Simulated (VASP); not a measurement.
Crystal: HfO3.

```
Hf O
1.0
    -1.60953    1.60953    3.53600
     1.60953   -1.60953    3.53600
     1.60953    1.60953   -3.53600
Hf O
1 3
Direct
  0.00000 0.00000 0.00000
  0.75000 0.25000 0.50000
  0.25000 0.75000 0.50000
  0.50000 0.50000 0.00000
```

The cell was generated, and may not be a known phase.

| Item | Value |
| --- | --- |
| Program | VASP 6.6.1 |
| Task | relaxation of cell and atoms |
| Functional | PBE |
| Potentials or basis | VASP PAW PBE potentials, release 64 (Hf_pv, O) |
| Cutoff | 600 eV |
| k mesh | 20 × 20 × 20 |
| Occupations | gaussian, width 0.1 eV |
| Spin | no spin polarisation |

At the start: pressure -3.5 GPa; volume 9.16 Å³/atom.

How do energy, volume and symmetry change on relaxing?

Over 6 steps the energy falls by 2.2 meV/atom and the volume is 9.03 Å³/atom (-1.4 %); space group I4/mmm (No. 139, to 0.1 Å) before and after.

The path:
```
step  energy change (eV)  largest force (eV/Å)  pressure (GPa)  volume (Å³)
   1              0.0000                0.0000           -3.51        36.64
   2             -0.0008                0.0000            3.81        35.59
   3             -0.0065                0.0000            0.20        36.09
   4             -0.0073                0.0000            0.14        36.10
   5             -0.0087                0.0000            0.10        36.12
   6             -0.0088                0.0000            0.09        36.13
```

Final structure:
```yaml
crystal:
  lattice:
    - [-1.58973, 1.58973, 3.57392]
    - [1.58973, -1.58973, 3.57392]
    - [1.58973, 1.58973, -3.57392]
  atoms:
    - { symbol: Hf, position: [0.00000, 0.00000, 0.00000] }
    - { symbol: O, position: [0.75000, 0.25000, 0.50000] }
    - { symbol: O, position: [0.25000, 0.75000, 0.50000] }
    - { symbol: O, position: [0.50000, 0.50000, 0.00000] }
```

The PBE cell relaxation behind this (4 atoms in its input) took 77 min of wall time on one MPI rank of Intel Xeon 8259CL. Command: `mpirun -np 1 vasp_std > vasp.out`. The host was shared with other jobs, which can slow a run.
